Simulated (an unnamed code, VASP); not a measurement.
**One calculation of RbBaSi2, two programs**

The input INCAR:

```
SYSTEM = RbBaSi2
PREC = Accurate
ENCUT = 600
EDIFF = 1E-6
ISMEAR = 0
SIGMA = 0.1
LREAL = .False.
LASPH = .True.
NELM = 60
ALGO = Normal
ISIF = 3
LWAVE = .False.
LCHARG = .False.
GGA = PE
IBRION = 2
NSW = 90
EDIFFG = -0.04
```

KPOINTS

```
regular mesh
0
Gamma
  6 6 4
  0 0 0
```

The input POSCAR:

```
RbBaSi2
1.0
    4.5592064000      0.0000000000      0.0000000000
   -2.2796032000      3.9483885600      0.0000000000
    0.0000000000      0.0000000000      6.8069360500
Rb Ba Si
1 1 2
Direct
    0.0000000000      0.0000000000      0.0000000000
    0.0000000000      0.0000000000      0.5000000000
    0.3333333300      0.6666666700      0.5000000000
    0.6666666700      0.3333333300      0.5000000000
```

Input for the unnamed code:

```yaml
crystal:
  lattice:
    - [4.5592064, 0.0, 0.0]
    - [-2.2796032, 3.94838856, 0.0]
    - [0.0, 0.0, 6.80693605]
  atoms:
    - { symbol: Rb, position: [0.0, 0.0, 0.0] }
    - { symbol: Ba, position: [0.0, 0.0, 0.5] }
    - { symbol: Si, position: [0.33333333, 0.66666667, 0.5] }
    - { symbol: Si, position: [0.66666667, 0.33333333, 0.5] }
basis:
  ecutwfc: 420
kpoints:
  mp_grid: { grid: [6, 6, 4] }
hamiltonian:
  xc: pbe
scf:
  occupations: { method: gaussian, width: 0.1 }
  lower_state_search: "off"
output:
  forces: true
  stress: true
  eigenvalues: true
relax:
  adjacent_minimum: "off"
  f_tol: 0.04
  max_steps: 70
  cell: { stress_tol: 0.4 }
```

Alike in both runs: task relaxation of cell and atoms; functional PBE; k mesh 6 × 6 × 4; occupations gaussian, width 0.1 eV; no spin polarisation.

|  | VASP | unnamed code |
| --- | --- | --- |
| version | VASP 6.6.1 | unnamed code |
| potentials or method | VASP PAW PBE potentials, release 64 (Rb_sv, Ba_sv, Si), cutoff 600 eV | scalar-relativistic, plane waves, PAW |
| valence electrons in the cell | 27 | 27 |

The unnamed code gave:

- gap on the k mesh at the Fermi level, each at its own relaxed structure (eV): none
- relaxed volume (Å³/atom): 47.02
- relaxed length of the cell vector where the two differ most in proportion (Å): 5.335

**Question.** Estimate VASP's values.

**Answer.** gap on the k mesh at the Fermi level, each at its own relaxed structure (eV): none; relaxed volume (Å³/atom): 48.61; relaxed length of the cell vector where the two differ most in proportion (Å): 5.395.

A gap of «none» marks a metal or a gap that the smearing closes.

Neither program's run includes spin-orbit coupling. Noted on VASP's run: the volume moved by over 15 %.

Run times:

|  | unnamed code | VASP |
| --- | --- | --- |
| wall time | 34 s | not given |
| run on | 1 thread | 1 core |
| processor | Arm Neoverse V1 | virtual AMD Turin |
| launch command | `dft run input.yaml --threads 1 --pin off --max-ram 2560MiB --backend cpu --events-out ev --progress --plain --runs-dir out` | `mpirun -np 1 vasp_std > vasp.out` |

Each time is that of a single run on a host shared with other jobs, which can slow it. The unnamed code's time covers its whole relaxation, of 7 steps. The unnamed code was a development build. These times show the scale of the cost.
